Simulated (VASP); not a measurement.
A run of VASP 6.6.1 is set up as follows.

The input INCAR:

```
SYSTEM = TaS2
PREC = Accurate
ENCUT = 400
EDIFF = 1E-6
ISMEAR = 0
SIGMA = 0.04
LREAL = .False.
LASPH = .True.
NELM = 120
ALGO = Normal
ISIF = 2
LWAVE = .False.
LCHARG = .False.
LDIPOL = .True.
IDIPOL = 3
DIPOL = 0.5 0.5 0.341
GGA = PE
NBANDS = 18
GGA_COMPAT = .False.
NELMDL = -8
```

Contents of KPOINTS:

```
regular mesh
0
Gamma
  12 12 1
  0 0 0
```

Contents of POSCAR:

```
TaS2
1.0
    3.3241200657      0.0000000000      0.0000000000
   -1.6620600328      2.8787724221      0.0000000000
    0.0000000000      0.0000000000     26.3200000000
S Ta
2 1
Direct
    0.6666666667      0.3333333333      0.2811964686
    0.6666666667      0.3333333333      0.4004026597
    0.3333333333      0.6666666667      0.3407513957
```

Potentials or basis: VASP PAW PBE potentials, release 64 (S, Ta_pv).

Run with:

```sh
$ cat potpaw_PBE.64/S/POTCAR potpaw_PBE.64/Ta_pv/POTCAR > POTCAR
$ mpirun -np 1 vasp_std > vasp.out
```

Question: Predict the band gap on the k mesh.

Answer: Zero (an odd number of electrons rules out a gap without spin polarisation).

Question: What does it give for the largest force?

Answer: 0.029 eV/Å.

Forces in eV/Å, atoms in the order of the input:
```
S    0.000  0.000 -0.024
S    0.000  0.000 -0.006
Ta   0.000  0.000  0.029
```

Caveat: spin-orbit coupling is left out, which moves the levels of the heavy elements; an odd number of electrons without spin polarisation forces a metal; a magnetic or distorted state may lie lower.

Time and hardware: the PBE single point behind this (3 atoms in its input) took 1.9 min of wall time on one MPI rank of Intel Xeon 8481C. The host was shared, so the time is rough.
